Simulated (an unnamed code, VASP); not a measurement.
Si2GeC3 in VASP and in the unnamed code

```
Si Ge C
1.0
     3.14491    0.00000    0.00000
    -1.57246    2.72358    0.00000
     0.00000    0.00000   15.50699
Si Ge C
4 2 6
Direct
  0.33333 0.66667 0.33328
  0.33333 0.66667 0.67033
  0.66667 0.33333 0.17033
  0.66667 0.33333 0.83328
  0.33333 0.66667 0.00137
  0.66667 0.33333 0.50137
  0.33333 0.66667 0.13097
  0.33333 0.66667 0.45560
  0.33333 0.66667 0.79345
  0.66667 0.33333 0.29345
  0.66667 0.33333 0.63097
  0.66667 0.33333 0.95560
```

Alike in both runs: functional PBE; k mesh 6 × 6 × 1; occupations gaussian, width 0.1 eV; no spin polarisation.

The unnamed code relaxed the structure, and its values are those at the end. VASP's run is a single point on that final structure, the one shown.

|  | VASP | unnamed code |
| --- | --- | --- |
| version | VASP 6.6.1 | unnamed code |
| potentials or method | VASP PAW PBE potentials, release 64 (Si, Ge_d, C), cutoff 520 eV | scalar-relativistic, plane waves, PAW |
| valence electrons in the cell | 68 | 68 |

The unnamed code gave:

* gap on the k mesh at the Fermi level (eV): 2.25
* least direct gap on the mesh (eV): 3.64
* pressure (GPa): -0.2
* rms of the force components (eV/Å): 0.008

Question: Which values does VASP return?

Answer: gap on the k mesh at the Fermi level (eV): 2.25; least direct gap on the mesh (eV): 3.64; pressure (GPa): -0.3; rms of the force components (eV/Å): 0.013.

The functional is the same, so the differences come from potentials, cutoffs and numerics.

Run times:

- unnamed code: 35 s of wall time on 1 thread of an Arm Neoverse V1, started by `dft run input.yaml --threads 1 --pin off --max-ram 2560MiB --backend cpu --events-out ev --progress --plain --runs-dir out`.

Each run was timed once on a host shared with other jobs, which can slow it. The unnamed code's time covers its whole relaxation, of 6 steps. The unnamed code was a development build. These times show the scale of the cost.
